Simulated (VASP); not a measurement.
A run of VASP 6.6.1:

File INCAR:

```
PREC = Accurate ; ENCUT = 520
EDIFF = 1E-6 ; ISMEAR = -1
SIGMA = 0.01 ; LREAL = F
LASPH = T ; NELM = 120
ALGO = Normal ; ISIF = 2
LWAVE = F ; LCHARG = F
GGA = PE ; NELECT = 162.0
NBANDS = 96 ; GGA_COMPAT = F
```

File KPOINTS:

```
regular mesh
0
Gamma
  1 1 1
```

POSCAR

```
Hf6MgO16
1.0
   -0.8929106200      5.2124939800      5.2775973300
    4.2687115500      0.0000000000      5.2725637200
    5.1616221700      5.2124939800     -0.0050336100
Hf Mg O
6 1 16
Direct
    0.4409184072      0.2632607582      0.0184749757
    0.9287481957      0.7756144894      0.5089145727
    0.0216124673      0.7699666434      0.9371890780
    0.0675111035      0.2242116553      0.4857041252
    0.5544640748      0.7359658016      0.9660713188
    0.9829016080      0.2291731583      0.0530874623
    0.5022370247      0.2878702108      0.4750880866
    0.0954994681      0.8638841147      0.6187966489
    0.6759952903      0.3294271465      0.0396280015
    0.0960431699      0.4166546335      0.1331436066
    0.6172879085      0.9293007370      0.6491079443
    0.3339023860      0.6556495379      0.9501455524
    0.8839665786      0.1512104769      0.3737264724
    0.3802296417      0.1448988715      0.3460336630
    0.8972199930      0.5855410730      0.8608425045
    0.3006912391      0.0166768889      0.0647589076
    0.8278597892      0.5149234631      0.5320904093
    0.0645843956      0.1124033487      0.8023527021
    0.5897019527      0.5629504056      0.2571273278
    0.1892714699      0.4751519842      0.4990011939
    0.7028683452      0.9709542889      0.9626960478
    0.4177568041      0.3857157707      0.7262000805
    0.9487648050      0.8733033848      0.1976116108
```

Potentials or basis: VASP PAW PBE potentials, release 64 (Hf_pv, Mg, O).

The run is started by

```sh
$ cat potpaw_PBE.64/Hf_pv/POTCAR potpaw_PBE.64/Mg/POTCAR potpaw_PBE.64/O/POTCAR > POTCAR
$ mpirun -np 1 vasp_gam > vasp.out
```

Hardware: 1 thread of Intel(R) Xeon(R) Processor (Emerald Rapids) (shared host).

How long does it take, and how much memory?

Wall time 2.3 min on 1 thread of Intel(R) Xeon(R) Processor (Emerald Rapids) (shared host), peak memory 0.38 GiB. Counts: scf iterations 25, k points 1.
